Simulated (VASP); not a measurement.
Set up this calculation in VASP 6.6.1, as the native input.

```
Task                   : single point
Functional             : PBEsol
Potentials or basis    : VASP PAW PBE potentials, release 64 (Cs_sv)
Cutoff                 : 500 eV
k mesh                 : 5 × 5 × 3
Occupations            : fermi-dirac, width 0.15 eV
Spin                   : no spin polarisation
Dipole correction      : no
Further INCAR settings : ALGO = Normal; EDIFF = 1e-06; NBANDS = 16
```

The structure of Cs lies in POSCAR:

```
Cs
1.0
    5.5663060500      0.0000000000      0.0000000000
   -2.7831530300      4.8205624500      0.0000000000
    0.0000000000      0.0000000000      9.2584789600
Cs
2
Direct
    0.3333333333      0.6666666667      0.2500000000
    0.6666666667      0.3333333333      0.7500000000
```

This isn't the form of Cs at room conditions, which is bcc.

The input as run:

INCAR

```
SYSTEM = Cs
ALGO = Normal ; EDIFF = 1E-6
ENCUT = 500 ; GGA = PS
GGA_COMPAT = .FALSE. ; ISIF = 2
ISMEAR = -1 ; LASPH = .TRUE.
LCHARG = .FALSE. ; LREAL = .FALSE.
LWAVE = .FALSE. ; NBANDS = 16
NELM = 120 ; PREC = Accurate
SIGMA = 0.15
```

KPOINTS

```
k-points
0
G
  5 5 3
  0 0 0
```

Potentials or basis: VASP PAW PBE potentials, release 64 (Cs_sv).

Launch:

```sh
$ cat potpaw_PBE.64/Cs_sv/POTCAR > POTCAR
$ mpirun -np 1 vasp_std > vasp.out
```

It gave:

```yaml
Pressure: -0.2 GPa
Band_gap_on_the_k_mesh: zero (bands 9 and 10 overlap by 1.04 eV)
```

Caveat: the PAW data sets were made with another functional, which shifts forces and pressure a little; spin-orbit coupling is left out, which moves the levels of the heavy elements.

Wall time 29 s on 1 thread of Intel Xeon 8481C, with other jobs on the host, peak memory 0.33 GiB.
